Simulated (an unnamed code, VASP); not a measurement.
Two plane-wave programs on Ir

```
Ir
1.0
     0.00000    1.91560    1.91560
     1.91560    0.00000    1.91560
     1.91560    1.91560    0.00000
Ir
1
Direct
  0.00000 0.00000 0.00000
```

Alike in both runs: task single point; functional PBE; k mesh 6 × 6 × 6; occupations gaussian, width 0.1 eV; no spin polarisation.

|  | VASP | unnamed code |
| --- | --- | --- |
| version | VASP 6.6.1 | unnamed code |
| potentials or method | VASP PAW PBE potentials, release 64 (Ir) | scalar-relativistic, plane waves, PAW |
| plane-wave cutoff (eV) | 500 | 420 |
| valence electrons in the cell | 9 | 17 |

```tsv
	VASP	unnamed code	unnamed code less VASP
gap on the k mesh at the Fermi level (eV)	none	none	-
pressure (GPa)	13.0	12.4	-0.57
```

A gap of «none» marks a metal or a gap that the smearing closes. The functional is the same, so the differences come from potentials, cutoffs and numerics. VASP's potentials hold 9 valence electrons a cell and the unnamed code's 17, so a difference there can come from the potentials and not from the codes.

The k mesh is coarse, so the values compare programs but aren't converged. Spin-orbit coupling is off throughout.

How long it took:

- unnamed code: 0.43 s of wall time on 1 thread of an Arm Neoverse V1, started by `dft run input.yaml --threads 1 --pin off --max-ram 3072MiB --backend cpu --events-out ev --progress --plain --runs-dir out`.

Each time is that of a single run on a host shared with other jobs, which can slow it. A time includes anything else that the run computed. The unnamed code was a development build. These times show the scale of the cost.
